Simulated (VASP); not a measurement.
Here is a VASP 6.6.1 calculation.

Contents of INCAR:

```
PREC     = Accurate       # precision mode
ENCUT    = 520            # plane-wave cutoff, eV
EDIFF    = 1E-8           # SCF threshold, eV
ISMEAR   = -1             # smearing method
SIGMA    = 0.08           # smearing width, eV
LREAL    = F              # projectors in reciprocal space
LASPH    = T              # aspherical terms in the spheres
NELM     = 60             # most SCF steps
ALGO     = Normal         # electronic algorithm
ISIF     = 2              # what is computed and relaxed
LWAVE    = F              # write WAVECAR
LCHARG   = F              # write CHGCAR
GGA      = PE             # functional
LEFG     = T            
NBANDS   = 10             # bands
```

File KPOINTS:

```
regular mesh
0
Gamma
  19 19 19
```

Contents of POSCAR:

```
Ir
1.0
   -1.5860357064      1.5860357064      1.5860357064
    1.5860357064     -1.5860357064      1.5860357064
    1.5860357064      1.5860357064     -1.5860357064
Ir
1
Direct
    0.0000000000      0.0000000000      0.0000000000
```

Potentials or basis: VASP PAW PBE potentials, release 64 (Ir).

The run is started by

```sh
$ cat potpaw_PBE.64/Ir/POTCAR > POTCAR
$ mpirun -np 1 vasp_std > vasp.out
```

Task: Predict the pressure.

Result: -15.1 GPa.

Task: What does it give for the band gap on the k mesh?

Result: Zero (an odd number of electrons rules out a gap without spin polarisation).

Caveat: the cell stands under tension; spin-orbit coupling is left out, which moves the levels of the heavy elements.

The VASP run behind this took 44 s on one MPI rank of Intel Xeon 8259CL. The host was shared with other jobs, which can slow a run.
